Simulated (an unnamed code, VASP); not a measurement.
# SrO: VASP beside the unnamed code

Contents of POSCAR:

```
SrO
1.0
    0.0864678396      2.5889633957      2.5889633957
    2.5889633957      0.0864678396      2.5889633957
    2.5889633957      2.5889633957      0.0864678396
Sr O
1 1
Direct
    0.0000000000      0.0000000000      0.0000000000
    0.5000000000      0.5000000000      0.5000000000
```

File INCAR.step1:

```
SYSTEM = SrO
PREC = Accurate
ENCUT = 520
EDIFF = 1E-5
ISMEAR = 0
SIGMA = 0.01
LREAL = .FALSE.
LASPH = .TRUE.
NELM = 80
ALGO = Normal
ISIF = 2
LWAVE = .TRUE.
LCHARG = .FALSE.
GGA = PE
NBANDS = 15
```

Contents of INCAR.step2:

```
SYSTEM = SrO
PREC = Accurate
ENCUT = 520
EDIFF = 1E-6
ISMEAR = 0
SIGMA = 0.01
LREAL = .FALSE.
LASPH = .TRUE.
NELM = 80
ALGO = Normal
ISIF = 2
LWAVE = .FALSE.
LCHARG = .FALSE.
GGA = PE
LHFCALC = .TRUE.
HFSCREEN = 0.2079
PRECFOCK = Normal
ISTART = 1
NBANDS = 15
```

KPOINTS

```
Automatic mesh
0
G
  6 6 6
  0 0 0
```

Input for the unnamed code:

```yaml
crystal:
  lattice:
    - [0.0864678396, 2.5889633957, 2.5889633957]
    - [2.5889633957, 0.0864678396, 2.5889633957]
    - [2.5889633957, 2.5889633957, 0.0864678396]
  atoms:
    - { symbol: Sr, position: [0.0, 0.0, 0.0] }
    - { symbol: O, position: [0.5, 0.5, 0.5] }
kpoints:
  mp_grid: { grid: [6, 6, 6] }
  band_path:
    path:
      - [0.0, 0.0, 0.0]
      - [0.5, 0.0, 0.5]
      - [0.625, 0.25, 0.625]
      - [0.375, 0.375, 0.75]
      - [0.5, 0.5, 0.5]
      - [0.5, 0.25, 0.75]
      - [0.0, 0.5, 0.5]
    npoints: 1
hamiltonian:
  xc: hse06
scf:
  occupations: { method: fixed }
  n_extra_bands: 4
output:
  forces: true
  stress: true
  eigenvalues: true
```

Change from the starting cell: epitaxial_111 strain -3.0%.

Alike in both runs: task single point; functional HSE06; k mesh 6 × 6 × 6; no spin polarisation.

```csv
,VASP,unnamed code
version,VASP 6.6.1,unnamed code
potentials or method,"VASP PAW PBE potentials, release 64 (Sr_sv, O)","plane waves, PAW"
plane-wave cutoff (eV),520,420
occupations,"gaussian, width 0.01 eV",fixed
valence electrons in the cell,16,16
```

|  | VASP | unnamed code | unnamed code less VASP |
| --- | --- | --- | --- |
| gap on the k mesh at the Fermi level (eV) | 4.67 | 4.73 | +0.055 |
| pressure (GPa) | 4.2 | 3.6 | -0.63 |
| traceless stress, the component that is largest in VASP (GPa) | -2.12 | -2.11 | +0.003 |

The unnamed code's warnings: stress exchange threshold loose, stress scf threshold loose.

Run times:

|  | VASP | unnamed code |
| --- | --- | --- |
| wall time | not given | 26 s |
| run on | 1 core | 2 threads |
| processor | Intel Xeon Platinum 8488C (Sapphire Rapids) | AMD EPYC 7R13 (Zen 3) |
| GPUs | none | 1 NVIDIA H100 GPU |
| launch command | `mpirun -np 1 vasp_std > vasp.out` | not recorded |

Each time is that of a single run on a host shared with other jobs, which can slow it. A run may also have computed things that aren't shown. The unnamed code was a development build. These times show the scale of the cost.
